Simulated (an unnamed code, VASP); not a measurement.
Zn: VASP beside the unnamed code

```
Zn
1.0
     2.78508    0.00000    0.00000
    -1.39254    2.41195    0.00000
     0.00000    0.00000    4.51182
Zn
2
Direct
  0.33333 0.66667 0.25000
  0.66667 0.33333 0.75000
```

Alike in both runs: task relaxation of cell and atoms; functional PBE; k mesh 18 × 18 × 10; occupations fermi-dirac, width 0.08 eV; no spin polarisation.

```csv
,VASP,unnamed code
version,VASP 6.6.1,unnamed code
potentials or method,"VASP PAW PBE potentials, release 64 (Zn)","PAW with the unnamed code's default frozen-core files, scalar-relativistic"
plane-wave cutoff (eV),600,420
valence electrons in the cell,24,24
```

The unnamed code gave:

* relaxed volume (Å³/atom): 15.32
* relaxed length of the cell vector where the two differ most in proportion (Å): 2.636

**Question.** Which values does VASP return?

**Answer.** Relaxed volume (Å³/atom): 15.39; relaxed length of the cell vector where the two differ most in proportion (Å): 2.640.

How long it took:

- unnamed code: 70 s of wall time on 1 thread of an Arm Neoverse V2, started by `dft run input.yaml --threads 1 --pin off --max-ram 3584MiB --backend cpu --events-out ev --progress --plain --runs-dir out`.

Each time is that of a single run on a host shared with other jobs, which can slow it. The unnamed code's time covers its whole relaxation, of 14 steps. The unnamed code was a development build.
